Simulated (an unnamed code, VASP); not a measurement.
One calculation of MnH4, two programs

INCAR

```
SYSTEM = MnH4
ALGO     = Normal         ! electronic algorithm
EDIFF    = 1E-6           ! SCF threshold, eV
EDIFFG   = -0.04          ! ionic threshold
ENCUT    = 600            ! plane-wave cutoff, eV
GGA      = PE             ! functional
IBRION   = 2              ! ionic algorithm
ISIF     = 3              ! what is computed and relaxed
ISMEAR   = 0              ! smearing method
ISPIN    = 2              ! spin polarisation
LASPH    = .True.         ! aspherical terms in the spheres
LCHARG   = .False.        ! write CHGCAR
LMAXMIX  = 4              ! l up to which the mixer works
LORBIT   = 11             ! projections on sites
LREAL    = .False.        ! projectors in reciprocal space
LWAVE    = .False.        ! write WAVECAR
MAGMOM   = 4 0 0 0 0      ! initial moments
NELM     = 150            ! most SCF steps
NSW      = 90             ! ionic steps
PREC     = Accurate       ! precision mode
SIGMA    = 0.1            ! smearing width, eV
```

The input KPOINTS:

```
k-points
0
Gamma
  6 6 4
  0 0 0
```

Contents of POSCAR:

```
MnH4
1.0
    2.9042195400      0.0000000000      0.0000000000
    0.0000000000      2.9042195400      0.0000000000
    0.0000000000      0.0000000000      5.6550497700
Mn H
1 4
Direct
    0.5000000000      0.5000000000      0.5000000000
    0.0000000000      0.5000000000      0.1420885900
    0.5000000000      0.0000000000      0.1420885900
    0.0000000000      0.5000000000      0.8579114100
    0.5000000000      0.0000000000      0.8579114100
```

Input for the unnamed code:

```yaml
crystal:
  lattice:
    - [2.90421954, 0.0, 0.0]
    - [0.0, 2.90421954, 0.0]
    - [0.0, 0.0, 5.65504977]
  atoms:
    - { symbol: Mn, position: [0.5, 0.5, 0.5], spin: 4.0 }
    - { symbol: H, position: [0.0, 0.5, 0.14208859] }
    - { symbol: H, position: [0.5, 0.0, 0.14208859] }
    - { symbol: H, position: [0.0, 0.5, 0.85791141] }
    - { symbol: H, position: [0.5, 0.0, 0.85791141] }
basis:
  ecutwfc: 420
kpoints:
  mp_grid: { grid: [6, 6, 4] }
hamiltonian:
  xc: pbe
scf:
  occupations: { method: gaussian, width: 0.1 }
  lower_state_search: "off"
output:
  forces: true
  stress: true
  eigenvalues: true
  populations: true
magnetization:
  spin_polarized: true
relax:
  adjacent_minimum: "off"
  f_tol: 0.04
  max_steps: 70
  cell: { stress_tol: 0.4 }
```

Alike in both runs: task relaxation of cell and atoms; functional PBE; k mesh 6 × 6 × 4; occupations gaussian, width 0.1 eV; collinear spin.

|  | VASP | unnamed code |
| --- | --- | --- |
| version | VASP 6.6.1 | unnamed code |
| potentials or method | VASP PAW PBE potentials, release 64 (Mn_pv, H), cutoff 600 eV | scalar-relativistic, plane waves, PAW |
| valence electrons in the cell | 17 | 19 |

```tsv
	VASP	unnamed code	unnamed code less VASP
gap on the k mesh at the Fermi level, each at its own relaxed structure (eV)	none	none	-
net moment per atom (μB)	0.35	0.80	+0.444
size of the moment on the site where the two differ most (μB)	1.89	3.41	+1.518
relaxed volume (Å³/atom)	6.44	6.61	+0.171
relaxed cell length with the largest relative difference (Å)	4.606	3.837	-0.7686
```

The net moments are unlike, so the other rows may belong to different states. Site moments also hang on the region over which each program counts them. A gap of «none» marks a metal or a gap that the smearing closes. VASP's potentials hold 17 valence electrons a cell and the unnamed code's 19, so a difference there can come from the potentials and not from the codes.

The k mesh is coarse, so the values compare programs but aren't converged. Noted on VASP's run: the volume moved by over 15 %.

Time and hardware:

|  | unnamed code | VASP |
| --- | --- | --- |
| wall time | 32 s | not given |
| run on | 1 thread | 1 core |
| processor | Arm Neoverse V2 | Intel Xeon 6975P-C (Granite Rapids) |
| launch command | `dft run input.yaml --threads 1 --pin off --max-ram 2560MiB --backend cpu --events-out ev --progress --plain --runs-dir out` | `mpirun -np 1 vasp_std > vasp.out` |

Each run was timed once on a shared host, so it is rough. The unnamed code's time covers its whole relaxation, of 12 steps. The unnamed code was a development build.
